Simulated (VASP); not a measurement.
## SnTe: relaxation of cell and atoms with LDA

SnTe:

```
CELL_PARAMETERS angstrom
0.00000 3.11793 3.11793
3.11793 0.00000 3.11793
3.11793 3.11793 0.00000
ATOMIC_POSITIONS crystal
Sn 0.00000 0.00000 0.00000
Te 0.50000 0.50000 0.50000
```

| Quantity | Value |
| --- | --- |
| Program | VASP 6.6.1 |
| Task | relaxation of cell and atoms |
| Functional | LDA |
| Potentials or basis | VASP PAW LDA potentials, release 64 (Sn_d, Te) |
| Cutoff | 500 eV |
| k mesh | 10 × 10 × 10 |
| Occupations | gaussian, width 0.01 eV |
| Spin | no spin polarisation |
| Dipole correction | no |
| Further INCAR settings | ALGO = Normal; EDIFF = 1e-07; IBRION = 2; EDIFFG = -0.002; NSW = 100; ISIF = 3 |

The relaxed volume is 30.34 Å³/atom. The relaxed cell is a = 4.411 Å, b = 4.411 Å, c = 4.411 Å, α = 60.00°, β = 60.00°, γ = 60.00°, the space group after relaxing (to 0.1 Å) is Fm-3m (No. 225) and the energy gained by relaxing is 0.0 meV/atom. The ionic steps are 2 and the pressure after relaxing is 0.0 GPa. The band gap on the k mesh is 0.21 eV.

Final structure:
```xyz
2
Lattice="0.0000 3.1190 3.1190 3.1190 0.0000 3.1190 3.1190 3.1190 0.0000" Properties=species:S:1:pos:R:3 pbc="T T T"
Sn    3.1190    3.1190    0.0000
Te    3.1190    3.1190    3.1190
```

Levels at points of the mesh, in eV from the valence-band top:
```tsv
k point	band 6	band 7	band 8	band 9	band 10	band 11	band 12	band 13	band 14
(0.00, 0.00, 0.00)	-12.98	-4.60	-2.14	-2.14	-2.14	3.42	3.42	3.42	4.79
(0.50, 0.00, 0.00)	-11.62	-8.48	-1.77	-1.77	0.00	0.21	0.36	0.36	7.87
(0.50, 0.50, 0.00)	-11.29	-6.51	-5.72	-3.81	-3.81	2.12	5.07	5.07	6.60
```

It took 34 s on 1 thread of Intel Xeon 8481C, on a shared host, peak memory 0.18 GiB.

Caveat: semilocal functionals underestimate gaps, and a narrow one can read as zero; spin-orbit coupling is left out, which moves the levels of the heavy elements. A k mesh can miss the band edges.
